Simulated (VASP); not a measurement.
Wanted: the native input for a VASP 6.6.1 run.

```
Task                               : single point
Functional                         : HSE06
Potentials or basis                : VASP PAW PBE potentials, release 64 (Sn_d, Se)
Cutoff                             : 520 eV
k mesh                             : 6 × 6 × 6
Occupations                        : fermi-dirac, width 0.02 eV
Spin                               : no spin polarisation
Dipole correction                  : no
Grid for exact exchange (PRECFOCK) : Normal
Further INCAR settings             : ALGO = Normal; EDIFF = 1e-07; NBANDS = 20
Share of exact exchange            : 0.25
Screening parameter                : 0.2079 1/Å
```

Crystal: SnSe2.

```xyz
3
Lattice="1.8950 1.0941 6.0269 -1.8950 1.0941 6.0269 0.0000 -2.1882 6.0269" Properties=species:S:1:pos:R:3 pbc="T T T"
Sn    0.0000    0.0000   -0.0041
Se    0.0000    0.0000    7.7363
Se    0.0000    0.0000    4.3217
```

The input as run:

POSCAR

```
SnSe2
1.0
    1.8950115899      1.0940854516      6.0269125514
   -1.8950115899      1.0940854516      6.0269125514
    0.0000000000     -2.1881709031      6.0269125514
Sn Se
1 2
Direct
   -0.0002292499     -0.0002292499     -0.0002292499
    0.4278746926      0.4278746926      0.4278746926
    0.2390212240      0.2390212240      0.2390212240
```

INCAR.step1

```
SYSTEM = SnSe2
PREC = Accurate
ENCUT = 520
EDIFF = 1E-5
ISMEAR = -1
SIGMA = 0.02
LREAL = .False.
LASPH = .True.
NELM = 100
ALGO = Normal
ISIF = 2
LWAVE = .True.
LCHARG = .False.
NBANDS = 20
GGA = PE
KPAR = 4
```

INCAR.step2

```
SYSTEM = SnSe2
PREC = Accurate
ENCUT = 520
EDIFF = 1E-7
ISMEAR = -1
SIGMA = 0.02
LREAL = .False.
LASPH = .True.
NELM = 100
ALGO = Normal
ISIF = 2
LWAVE = .False.
LCHARG = .False.
GGA = PE
LHFCALC = .True.
HFSCREEN = 0.2079
PRECFOCK = Normal
NBANDS = 20
ISTART = 1
KPAR = 4
```

KPOINTS

```
Automatic mesh
0
Gamma
  6 6 6
  0 0 0
```

Potentials or basis: VASP PAW PBE potentials, release 64 (Sn_d, Se).

Command:

```console
$ cat potpaw_PBE.64/Sn_d/POTCAR potpaw_PBE.64/Se/POTCAR > POTCAR
$ cp INCAR.step1 INCAR
$ mpirun -np 4 vasp_std > vasp.out
$ cp INCAR.step2 INCAR
$ mpirun -np 4 vasp_std > vasp.out
```

It gave:

```yaml
Pressure: -0.3 GPa
Largest_force: 0.252 eV/Å
Band_gap_on_the_k_mesh: zero (bands 13 and 14 overlap by 0.22 eV)
```

Caveat: the PAW data sets were made with another functional, which shifts forces and pressure a little; spin-orbit coupling is left out, which moves the levels of the heavy elements.

It took 120 min on 4 MPI ranks on Intel(R) Xeon(R) Platinum 8488C (Sapphire Rapids), on a shared host, peak memory 0.46 GiB a rank.
